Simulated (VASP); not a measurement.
# Ba8Zr8HO23 (a cell with a defect) in VASP: notebook, part 2 of 2

VASP 6.6.1. Earlier steps stand in the parts before.

## (3) Single point, PBEsol

The input, INCAR:

```
PREC     = Accurate       # precision mode
ENCUT    = 520            # plane-wave cutoff, eV
EDIFF    = 1E-6           # SCF threshold, eV
ISMEAR   = -1             # smearing method
SIGMA    = 0.05           # smearing width, eV
LREAL    = Auto         
LASPH    = T              # aspherical terms in the spheres
NELM     = 120            # most SCF steps
ALGO     = Normal         # electronic algorithm
ISIF     = 2              # what is computed and relaxed
LWAVE    = F              # write WAVECAR
LCHARG   = F              # write CHGCAR
GGA      = PS             # functional
NELECT   = 316.0        
ISYM     = -1           
NBANDS   = 184            # bands
GGA_COMPAT= F
```

The input, KPOINTS:

```
explicit points
1
Reciprocal
  0.25000000   0.25000000   0.25000000 1
```

The input, POSCAR:

```
Ba8Zr8HO23
1.0
    8.3619610000      0.0000000000      0.0000000000
    0.0000000000      8.3619610000      0.0000000000
    0.0000000000      0.0000000000      8.3619610000
Ba Zr O H
8 8 23 1
Direct
    0.9985440000      0.0027620000      0.0007230000
    0.9958360000      0.9971540000      0.5031440000
    0.9996410000      0.5007610000      0.9998490000
    0.9957480000      0.5046140000      0.4997100000
    0.4980510000      0.0021560000      0.9997420000
    0.5016370000      0.9985860000      0.4997900000
    0.4976140000      0.5017310000      0.9988670000
    0.5032830000      0.5043930000      0.4963370000
    0.2489030000      0.2506700000      0.2454740000
    0.2496560000      0.2513170000      0.7540370000
    0.2487230000      0.7511710000      0.2502900000
    0.2502760000      0.7502930000      0.7486400000
    0.7500040000      0.2501530000      0.2509400000
    0.7492120000      0.2515730000      0.7493630000
    0.7491830000      0.7504300000      0.2485660000
    0.7498920000      0.7510460000      0.7509940000
    0.2506860000      0.2496740000      0.9997880000
    0.2550790000      0.7534750000      0.9991910000
    0.2405260000      0.7487640000      0.4997570000
    0.7468660000      0.2451620000      0.0004310000
    0.7517540000      0.2599420000      0.4998570000
    0.7425450000      0.7577900000      0.9997790000
    0.7555270000      0.7446660000      0.4997990000
    0.0015220000      0.2739670000      0.2542670000
    0.0013930000      0.2186090000      0.7500140000
    0.9996490000      0.7223870000      0.2440320000
    0.0003800000      0.7720670000      0.7570350000
    0.4996080000      0.2201100000      0.2573720000
    0.5008520000      0.2722510000      0.7445230000
    0.5007790000      0.7714960000      0.2564800000
    0.5009750000      0.7219660000      0.7436900000
    0.2285270000      0.9996310000      0.2551460000
    0.2809740000      0.0006570000      0.7423030000
    0.2809380000      0.4990490000      0.2496310000
    0.2260970000      0.4986780000      0.7452370000
    0.7776890000      0.9994370000      0.2560020000
    0.7285520000      0.9994490000      0.7430800000
    0.7286810000      0.5000470000      0.2423770000
    0.7786990000      0.5005750000      0.7556800000
    0.2444030000      0.2557650000      0.4997490000
```

Potentials or basis: VASP PAW PBE potentials, release 64 (Ba_sv, Zr_sv, O, H).

Started as:

```
> cat potpaw_PBE.64/Ba_sv/POTCAR potpaw_PBE.64/Zr_sv/POTCAR potpaw_PBE.64/O/POTCAR potpaw_PBE.64/H/POTCAR > POTCAR
> mpirun -np 1 vasp_std > vasp.out
```

OUTCAR:

```text
PREC = Accurate
   ENCUT = 520
   EDIFF = 1E-6
   ISMEAR = -1
   LREAL = Auto
   LASPH = T
   NELM = 120
   ISIF = 2
   GGA = PS
   NELECT = 316.0
   ISYM = -1

 ion  position               nearest neighbor table
   1  0.999  0.003  0.001-  25 2.77  27 2.81  36 2.82  32 2.87  20 2.92  17 2.95  22 2.96  18 2.99
                            26 3.10  24 3.10  37 3.12  33 3.20   9 3.59  13 3.60  10 3.60  14 3.62
   2  0.996  0.997  0.503-  36 2.76  25 2.77  27 2.84  32 2.84  23 2.91  19 2.92  21 3.00  37 3.00
                            33 3.11  24 3.11  26 3.16  16 3.57  12 3.61  14 3.61  15 3.61  13 3.63
   3  1.000  0.501  1.000-  39 2.75  26 2.76  35 2.85  24 2.85  17 2.97  18 3.00  20 3.01  22 3.04
                            38 3.04  27 3.04  34 3.15  25 3.15   9 3.60  10 3.60  15 3.62  16 3.62
   4  0.996  0.505  0.500-  39 2.81  26 2.81  35 2.82  24 2.82  23 2.84  21 2.89  19 2.89  38 3.10
                            27 3.10  34 3.17  25 3.18  15 3.59  16 3.59  11 3.62  13 3.62  12 3.62
   5  0.498  0.002  1.000-  33 2.82  28 2.82  37 2.88  30 2.89  22 2.89  18 2.91  20 2.91  17 2.93
                            32 3.10  29 3.11  36 3.17  31 3.17  10 3.59   9 3.59  12 3.62  11 3.63
   6  0.502  0.999  0.500-  33 2.74  28 2.75  37 2.78  30 2.78  23 3.00  19 3.02  21 3.02  32 3.07
                            29 3.07  36 3.08  31 3.08  15 3.61  16 3.61  12 3.61  13 3.62  11 3.62
   7  0.498  0.502  0.999-  34 2.77  38 2.81  31 2.82  29 2.86  18 2.92  17 2.95  22 2.96  20 2.99
                            35 3.11  39 3.11  30 3.12  28 3.20  10 3.59  12 3.60   9 3.60  16 3.62
   8  0.503  0.504  0.496-  31 2.75  34 2.78  38 2.84  29 2.84  23 2.91  21 2.91  19 3.00  30 3.00
                            28 3.11  35 3.12  39 3.16  15 3.57  13 3.60  11 3.61  16 3.61  12 3.63
   9  0.249  0.251  0.245-  17 2.05  24 2.08  34 2.09  32 2.11  28 2.11  40 2.13   1 3.59   5 3.59
[... 36 lines left out ...]
  38  0.729  0.500  0.242-  13 2.10  15 2.10   7 2.81   8 2.84   3 3.04   4 3.10
  39  0.779  0.501  0.756-  14 2.10  16 2.11   3 2.75   4 2.81   7 3.11   8 3.16
  40  0.244  0.256  0.500-   9 2.13  10 2.13

IMPORTANT INFORMATION: All symmetrisations will be switched off!
NOSYMM: (Re-)initialisation of all symmetry stuff for point group C_1.

----------------------------------------------------------------------------------------

                                     Primitive cell

  volume of cell :     584.6883

  direct lattice vectors                    reciprocal lattice vectors
     8.361961000  0.000000000  0.000000000     0.119589173  0.000000000  0.000000000
     0.000000000  8.361961000  0.000000000     0.000000000  0.119589173  0.000000000
     0.000000000  0.000000000  8.361961000     0.000000000  0.000000000  0.119589173

  length of vectors
     8.361961000  8.361961000  8.361961000     0.119589173  0.119589173  0.119589173

  position of ions in fractional coordinates (direct lattice)
     0.998544000  0.002762000  0.000723000
     0.995836000  0.997154000  0.503144000
     0.999641000  0.500761000  0.999849000
     0.995748000  0.504614000  0.499710000
     0.498051000  0.002156000  0.999742000
     0.501637000  0.998586000  0.499790000
[... 32 lines left out ...]
     0.778699000  0.500575000  0.755680000
     0.244403000  0.255765000  0.499749000

  ion indices of the primitive-cell ions
   primitive index   ion index
                 1           1
                 2           2
                 3           3
                 4           4
                 5           5
                 6           6
[... 32 lines left out ...]
                39          39
                40          40

----------------------------------------------------------------------------------------

 KPOINTS: explicit points

Read explicit list of k-points.

 Found      1 k-points:

 Following reciprocal coordinates:
            Coordinates               Weight
  0.250000  0.250000  0.250000      1.000000
   k-points           NKPTS =      1   k-points in BZ     NKDIM =      1   number of bands    NBANDS=    184
   number of dos      NEDOS =    301   number of ions     NIONS =     40
   total plane-waves  NPLWV = 262144
   dimension x,y,z NGX =    64 NGY =   64 NGZ =   64
   dimension x,y,z NGXF=   128 NGYF=  128 NGZF=  128
   ions per type =               8   8  23   1
   NGX,Y,Z   is equivalent  to a cutoff of  12.72, 12.72, 12.72 a.u.
   NGXF,Y,Z  is equivalent  to a cutoff of  25.45, 25.45, 25.45 a.u.
 SYSTEM =  unknown system
   PREC   = accura    normal or accurate (medium, high low for compatibility)
   ISTART =      0    job   : 0-new  1-cont  2-samecut
   ICHARG =      2    charge: 1-file 2-atom 10-const
   ISPIN  =      1    spin polarized calculation?
   LNONCOLLINEAR =      F non collinear calculations
   LSORBIT =      F    spin-orbit coupling
   LASPH  =      T    aspherical Exc in radial PAW
   ENCUT  =  520.0 eV  38.22 Ry    6.18 a.u.  15.55 15.55 15.55*2*pi/ulx,y,z
   NELM   =    120;   NELMIN=  2; NELMDL= -5     # of ELM steps
   EDIFF  = 0.1E-05   stopping-criterion for ELM
   LREAL  =      T    real-space projection
   EDIFFG = 0.1E-04   stopping-criterion for IOM
   NSW    =      0    number of steps for IOM
   IBRION =     -1    ionic relax: 0-MD 1-quasi-New 2-CG
   NFREE  =      0    steps in history (QN), initial steepest desc. (CG)
   ISIF   =      2    stress and relaxation
   ISYM   =     -1    0-nonsym 1-usesym 2-fastsym
   POTIM  = 0.5000    time-step for ionic-motion
   TEBEG  =    0.0;   TEEND  =   0.0 temperature during run
   PSTRESS=    0.0 pullay stress
   NELECT =     316.0000    total number of electrons
   NUPDOWN=      -1.0000    fix difference up-down
   EMIN   =  10.00;   EMAX   =-10.00  energy-range for DOS
   EFERMI =   0.00;   METHOD = LEGACY
   ISMEAR =    -1;   SIGMA  =   0.05  broadening in eV -4-tet -1-fermi 0-gaus
   EFERMI_NEDOS =   21; number of points for ismear=-14 and -15
   IALGO  =     38    algorithm
   IMIX   =      4    mixing-type and parameters
     AMIX     =   0.40;   BMIX     =  1.00
     AMIX_MAG =   1.60;   BMIX_MAG =  1.00
  volume/ion in A,a.u.               =      14.62        98.64
  Fermi-wavevector in a.u.,A,eV,Ry     =   1.333508  2.519965 24.194483  1.778244
  Thomas-Fermi vector in A             =   2.462361
   LORBIT       =      0    0 simple, 1 ext, 2 COOP (PROOUT), +10 PAW based schemes
   GGA     = PS    functional components
   LHFCALC =     F    Hartree Fock is set to
   AEXX    =    0.0000 exact exchange contribution
   IVDW    =     0    specifies the selected vdW correction
   LEPSILON=     F    determine dielectric tensor
   LRPA    =     F    only Hartree local field effects (RPA)
 non-spin polarized calculation
  energy-cutoff  :      520.00
  volume of cell :      584.69
 maximum number of plane-waves:     15747
 NGX is ok and might be reduce to    64
   NGX = 31   NGY = 31   NGZ = 31

 number of electron     316.0000022 magnetization

 Free energy of the ion-electron system (eV)
  ---------------------------------------------------
  ext. energy  EPLUGINS =         0.00000000
  ---------------------------------------------------
  free energy    TOTEN  =      -334.11899884 eV

  energy without entropy =     -334.03592622  energy(sigma->0) =     -334.07746253

 E-fermi :   7.3683     XC(G=0): -11.0382

 val. band max:        7.2695324904   @ k =   0.2500   0.2500   0.2500
 cond. band min:       7.4821239925   @ k =   0.2500   0.2500   0.2500
 fundamental gap:      0.2125915021
 Fermi energy:         7.3682831647

 k-point     1 :       0.2500    0.2500    0.2500
  band No.  band energies     occupation
      1     -43.1172      2.00000
      2     -43.1137      2.00000
      3     -43.0204      2.00000
      4     -43.0176      2.00000
      5     -42.9874      2.00000
      6     -42.9859      2.00000
[... 162 lines left out ...]
    169       8.9007      0.00000
    170       8.9319      0.00000
 [bands above 170 left out]

------------------------ aborting loop because EDIFF is reached ----------------------------------------

  FORCE on cell =-STRESS in cart. coord.  units (eV):
  Direction    XX          YY          ZZ          XY          YZ          ZX
  --------------------------------------------------------------------------------------
  -------------------------------------------------------------------------------------
  Total       10.9087578     10.8968098     15.9324516     -1.4495844     -1.0239403     -1.0245763
  in kB       29.8924471     29.8597070     43.6584965     -3.9721869     -2.8058263     -2.8075693
  external PRESSURE =      34.4702169 kB  Pullay stress =       0.0000000 kB

 VOLUME and BASIS-vectors are now :
 -----------------------------------------------------------------------------
  energy-cutoff  :      520.00
  volume of cell :      584.69
      direct lattice vectors                 reciprocal lattice vectors
     8.361961000  0.000000000  0.000000000     0.119589173  0.000000000  0.000000000
     0.000000000  8.361961000  0.000000000     0.000000000  0.119589173  0.000000000
     0.000000000  0.000000000  8.361961000     0.000000000  0.000000000  0.119589173

 POSITION                                       TOTAL-FORCE (eV/Angst)
 -----------------------------------------------------------------------------------
      8.34979      0.02310      0.00605        -0.006371     -0.046891      0.011668
      8.32714      8.33816      4.20727         0.024468     -0.006805     -0.010506
      8.35896      4.18734      8.36070         0.005969     -0.001654      0.000205
      8.32641      4.21956      4.17856         0.020592     -0.017976      0.000549
      4.16468      0.01803      8.35980         0.040619     -0.033362      0.005880
      4.19467      8.35014      4.17922         0.020801     -0.013121     -0.007477
[... 32 lines left out ...]
      6.51145      4.18579      6.31897        -0.062977     -0.016362     -0.006556
      2.04369      2.13870      4.17888         0.009372     -0.009234      0.002195
 -----------------------------------------------------------------------------------
    total drift:                               -0.016430      0.017816      0.003286

  FREE ENERGIE OF THE ION-ELECTRON SYSTEM (eV)
  ---------------------------------------------------
  free  energy   TOTEN  =      -334.1189988384 eV

  energy  without entropy=     -334.0359262211  energy(sigma->0) =     -334.07746253
```

It took 7.9 min on 1 thread of Intel Xeon Platinum 8259CL at 2.50GHz (Skylake/Cascade Lake), shared host; peak memory 0.61 GiB.

Results:

| Property | Result |
| --- | --- |
| Free energy | -334.1190 eV |
| Largest force | 0.103 eV/Å |

Forces in eV/Å, atoms in the order of the input:
```
Ba  -0.006 -0.047  0.012
Ba   0.024 -0.007 -0.011
Ba   0.006 -0.002  0.000
Ba   0.021 -0.018  0.001
Ba   0.041 -0.033  0.006
Ba   0.021 -0.013 -0.007
Ba   0.042  0.003 -0.007
Ba  -0.001 -0.027  0.007
Zr   0.024 -0.027 -0.003
Zr   0.033 -0.015  0.006
Zr   0.013 -0.010 -0.013
Zr  -0.009 -0.009  0.008
Zr   0.004 -0.004 -0.005
Zr   0.015 -0.015  0.007
Zr   0.007  0.004 -0.003
Zr   0.013 -0.003  0.004
O   -0.001  0.000 -0.003
O   -0.006 -0.020  0.002
O    0.033 -0.003 -0.007
O    0.019  0.009 -0.007
O    0.002 -0.032  0.010
O    0.014 -0.016  0.001
O   -0.016  0.014  0.001
O    0.006 -0.035  0.007
O    0.014  0.098 -0.028
O    0.020  0.055  0.006
O    0.009 -0.020 -0.005
O   -0.028  0.084 -0.011
O   -0.058 -0.024 -0.007
O   -0.031 -0.019 -0.021
O   -0.020  0.057  0.008
O    0.021  0.051  0.004
O   -0.091  0.028  0.014
O   -0.090 -0.020  0.027
O    0.034  0.003 -0.008
O   -0.051  0.018 -0.009
O    0.014  0.032  0.020
O    0.016 -0.012  0.008
O   -0.063 -0.016 -0.007
H    0.009 -0.009  0.002
```

Caveat: the cell carries a net charge on a neutralising background, which shifts energy and pressure; the cell is charged against a uniform background, so pressure and absolute levels hang on convention; the PAW data sets were made with another functional, which shifts forces and pressure a little; spin-orbit coupling is left out, which moves the levels of the heavy elements.
